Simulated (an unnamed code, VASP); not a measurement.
One calculation of InGaN2, two programs

Contents of INCAR:

```
PREC     = Accurate       # precision mode
ENCUT    = 600            # plane-wave cutoff, eV
EDIFF    = 1E-6           # SCF threshold, eV
ISMEAR   = 0              # smearing method
SIGMA    = 0.1            # smearing width, eV
LREAL    = F              # projectors in reciprocal space
LASPH    = T              # aspherical terms in the spheres
NELM     = 120            # most SCF steps
ALGO     = Normal         # electronic algorithm
ISIF     = 2              # what is computed and relaxed
LWAVE    = F              # write WAVECAR
LCHARG   = T              # write CHGCAR
GGA      = PE             # functional
LELF     = T              # ELF
LVHAR    = T            
NBANDS   = 26             # bands
GGA_COMPAT= F
```

File KPOINTS:

```
Automatic mesh
0
Gamma
  6 6 6
```

Contents of POSCAR:

```
InGaN2
1.0
    2.2617478400      1.3058207300      4.2342773600
   -2.2617478400      1.3058207300      4.2342773600
    0.0000000000     -2.6116414500      4.2342773600
In Ga N
1 1 2
Direct
    0.5000000000      0.5000000000      0.5000000000
    0.0000000000      0.0000000000      0.0000000000
    0.8095222700      0.8095222700      0.8095222700
    0.1904777300      0.1904777300      0.1904777300
```

Input for the unnamed code:

```yaml
crystal:
  lattice:
    - [2.26174784, 1.30582073, 4.23427736]
    - [-2.26174784, 1.30582073, 4.23427736]
    - [0.0, -2.61164145, 4.23427736]
  atoms:
    - { symbol: In, position: [0.5, 0.5, 0.5] }
    - { symbol: Ga, position: [0.0, 0.0, 0.0] }
    - { symbol: "N", position: [0.80952227, 0.80952227, 0.80952227] }
    - { symbol: "N", position: [0.19047773, 0.19047773, 0.19047773] }
basis:
  ecutwfc: 420
kpoints:
  mp_grid: { grid: [6, 6, 6] }
hamiltonian:
  xc: pbe
scf:
  occupations: { method: gaussian, width: 0.1 }
  lower_state_search: "off"
output:
  forces: true
  stress: true
  eigenvalues: true
```

Alike in both runs: task single point; functional PBE; k mesh 6 × 6 × 6; occupations gaussian, width 0.1 eV; no spin polarisation.

```csv
,VASP,unnamed code
version,VASP 6.6.1,unnamed code
potentials or method,"VASP PAW PBE potentials, release 64 (In_d, Ga_d, N)","scalar-relativistic, plane waves, PAW"
plane-wave cutoff (eV),600,420
valence electrons in the cell,36,36
```

|  | VASP | unnamed code | unnamed code less VASP |
| --- | --- | --- | --- |
| gap on the k mesh at the Fermi level (eV) | none | none | - |
| pressure (GPa) | -13.6 | -13.6 | +0.04 |
| traceless stress, the component that is largest in VASP (GPa) | -1.53 | -1.56 | -0.027 |
| rms of the force components (eV/Å) | 0.411 | 0.417 | +0.0052 |

Atom by atom the forces differ by 0.005 eV/Å (rms over components). A gap of «none» marks a metal or a gap that the smearing closes.

How long it took:

|  | unnamed code | VASP |
| --- | --- | --- |
| wall time | 7.9 s | not given |
| run on | 1 thread | 1 core |
| processor | Intel Xeon at 2.5 GHz (Skylake/Cascade Lake) | Intel Xeon 8259CL |
| launch command | `dft run input.yaml --threads 1 --pin off --max-ram 2560MiB --backend cpu --events-out ev --progress --plain --runs-dir out` | `mpirun -np 1 vasp_std > vasp.out` |

Each time is that of a single run on a shared host, so it is rough. A run may also have computed things that aren't shown. The unnamed code was a development build. These times show the scale of the cost.
